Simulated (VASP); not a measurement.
Set up this calculation in VASP 6.6.1, as the native input.

```yaml
Task: single point
Functional: r2SCAN
Potentials_or_basis: VASP PAW PBE potentials, release 64 (Hf_pv, N)
Cutoff: 660 eV
k_mesh: 6 × 6 × 6
Occupations: gaussian, width 0.02 eV
Spin: no spin polarisation
Dipole_correction: no
Further_INCAR_settings: ALGO = Normal; EDIFF = 1e-06; NBANDS = 63
```

Crystal: Hf3N4.

```xyz
14
Lattice="0.0000 4.5215 4.5215 4.5215 0.0000 4.5215 4.5215 4.5215 0.0000" Properties=species:S:1:pos:R:3 pbc="T T T"
Hf    3.3911    3.3911    1.1304
Hf    1.1304    1.1304    1.1304
Hf    6.7822    6.7822    6.7822
Hf    3.3911    1.1304    3.3911
Hf    4.5215    4.5215    4.5215
Hf    1.1304    3.3911    3.3911
N     5.7218    5.7218    3.3212
N     5.7218    3.3212    5.7218
N     3.3212    5.7218    5.7218
N     3.3212    3.3212    3.3212
N     7.9826    7.9826    7.9826
N     7.9826    5.5819    5.5819
N     5.5819    5.5819    7.9826
N     5.5819    7.9826    5.5819
```

The input as run:

POSCAR

```
Hf3N4
1.0
    0.0000000000      4.5214941423      4.5214941423
    4.5214941423      0.0000000000      4.5214941423
    4.5214941423      4.5214941423      0.0000000000
Hf N
6 8
Direct
    0.1250000000      0.1250000000      0.6250000000
    0.1250000000      0.1250000000      0.1250000000
    0.7500000000      0.7500000000      0.7500000000
    0.1250000000      0.6250000000      0.1250000000
    0.5000000000      0.5000000000      0.5000000000
    0.6250000000      0.1250000000      0.1250000000
    0.3672654160      0.3672654160      0.8982037521
    0.3672654160      0.8982037521      0.3672654160
    0.8982037521      0.3672654160      0.3672654160
    0.3672654160      0.3672654160      0.3672654160
    0.8827345840      0.8827345840      0.8827345840
    0.3517962479      0.8827345840      0.8827345840
    0.8827345840      0.8827345840      0.3517962479
    0.8827345840      0.3517962479      0.8827345840
```

INCAR.step1

```
SYSTEM = Hf3N4
PREC     = Accurate       ! precision mode
ENCUT    = 660            ! plane-wave cutoff, eV
ISMEAR   = 0              ! smearing method
SIGMA    = 0.02           ! smearing width, eV
LREAL    = .FALSE.        ! projectors in reciprocal space
LASPH    = .TRUE.         ! aspherical terms in the spheres
NELM     = 120            ! most SCF steps
NBANDS   = 63             ! bands
GGA      = PE             ! functional
ALGO     = Normal         ! electronic algorithm
EDIFF    = 1E-5           ! SCF threshold, eV
LWAVE    = .TRUE.         ! write WAVECAR
LCHARG   = .FALSE.        ! write CHGCAR
GGA_COMPAT= .FALSE.
```

INCAR.step2

```
SYSTEM = Hf3N4
PREC     = Accurate       ! precision mode
ENCUT    = 660            ! plane-wave cutoff, eV
EDIFF    = 1E-6           ! SCF threshold, eV
ISMEAR   = 0              ! smearing method
SIGMA    = 0.02           ! smearing width, eV
LREAL    = .FALSE.        ! projectors in reciprocal space
LASPH    = .TRUE.         ! aspherical terms in the spheres
NELM     = 120            ! most SCF steps
ALGO     = Normal         ! electronic algorithm
ISIF     = 2              ! what is computed and relaxed
LWAVE    = .FALSE.        ! write WAVECAR
LCHARG   = .FALSE.        ! write CHGCAR
METAGGA  = R2SCAN         ! meta-GGA
LMIXTAU  = .TRUE.       
NBANDS   = 63             ! bands
ISTART   = 1            
GGA_COMPAT= .FALSE.
```

KPOINTS

```
Automatic mesh
0
G
  6 6 6
  0 0 0
```

Potentials or basis: VASP PAW PBE potentials, release 64 (Hf_pv, N).

Command:

```console
$ cat potpaw_PBE.64/Hf_pv/POTCAR potpaw_PBE.64/N/POTCAR > POTCAR
$ cp INCAR.step1 INCAR
$ mpirun -np 1 vasp_std > vasp.out
$ cp INCAR.step2 INCAR
$ mpirun -np 1 vasp_std > vasp.out
```

Results of the run:

* Pressure: -2.0 GPa
* Largest force: 0.058 eV/Å
* Band gap on the k mesh: 1.32 eV (least direct gap 1.49 eV)

Caveat: the PAW data sets were made with another functional, which shifts forces and pressure a little; spin-orbit coupling is left out, which moves the levels of the heavy elements.

Wall time 51 min on 1 thread of Oxide Virtual Turin-like Processor, with other jobs on the host, peak memory 0.51 GiB.
